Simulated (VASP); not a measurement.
Write the native input for VASP 6.6.1 that does the following.

| Property | Result |
| --- | --- |
| Task | single point |
| Functional | r2SCAN |
| Potentials or basis | VASP PAW PBE potentials, release 64 (Al, Co) |
| Cutoff | 520 eV |
| k mesh | 12 × 12 × 12 |
| Occupations | gaussian, width 0.1 eV |
| Spin | collinear spin, ferromagnetic start |
| Starting moments | [0.0, 1.48, 1.48, 1.48] μB |
| Dipole correction | no |
| Further INCAR settings | ALGO = Normal; EDIFF = 1e-06; NBANDS = 27 |

AlCo3:

```xyz
4
Lattice="3.5864 0.0000 0.0000 0.0000 3.5864 0.0000 0.0000 0.0000 3.5864" Properties=species:S:1:pos:R:3 pbc="T T T"
Al    0.0000    0.0000    0.0000
Co    1.7932    1.7932    0.0000
Co    1.7932    0.0000    1.7932
Co    0.0000    1.7932    1.7932
```

The input as run:

POSCAR

```
AlCo3
1.0
    3.5863804090      0.0000000000      0.0000000000
    0.0000000000      3.5863804090      0.0000000000
    0.0000000000      0.0000000000      3.5863804090
Al Co
1 3
Direct
    0.0000000000      0.0000000000      0.0000000000
    0.5000000000      0.5000000000      0.0000000000
    0.5000000000      0.0000000000      0.5000000000
    0.0000000000      0.5000000000      0.5000000000
```

INCAR.step1

```
PREC = Accurate ; ENCUT = 520
ISMEAR = 0 ; SIGMA = 0.1
LREAL = False ; LASPH = True
NELM = 150 ; ISPIN = 2
MAGMOM = 0 1.48 1.48 1.48 ; LMAXMIX = 4
NBANDS = 27 ; GGA = PE
ALGO = Normal ; EDIFF = 1E-4
LWAVE = True ; LCHARG = False
```

INCAR.step2

```
PREC = Accurate ; ENCUT = 520
EDIFF = 1E-6 ; ISMEAR = 0
SIGMA = 0.1 ; LREAL = False
LASPH = True ; NELM = 150
ALGO = Normal ; ISIF = 2
LWAVE = False ; LCHARG = True
ISPIN = 2 ; MAGMOM = 0 1.48 1.48 1.48
LORBIT = 11 ; LMAXMIX = 4
METAGGA = R2SCAN ; LMIXTAU = True
LELF = True ; LVHAR = True
NBANDS = 27 ; ISTART = 1
```

KPOINTS

```
Automatic mesh
0
Gamma
  12 12 12
```

Potentials or basis: VASP PAW PBE potentials, release 64 (Al, Co).

Run with:

```sh
$ cat potpaw_PBE.64/Al/POTCAR potpaw_PBE.64/Co/POTCAR > POTCAR
$ cp INCAR.step1 INCAR
$ mpirun -np 1 vasp_std > vasp.out
$ cp INCAR.step2 INCAR
$ mpirun -np 1 vasp_std > vasp.out
```

Results of the run:

The pressure is -0.2 GPa. The net moment is 4.55 μB per cell and the site moments are Al -0.04; Co +1.59 μB. The valence electrons inside the program's atomic spheres are Al 0.84; Co 8.30.

Caveat: the PAW data sets were made with another functional, which shifts forces and pressure a little.

It took 5.5 min on 1 thread of Intel(R) Xeon(R) 6975P-C (Granite Rapids), on a shared host, peak memory 0.28 GiB.
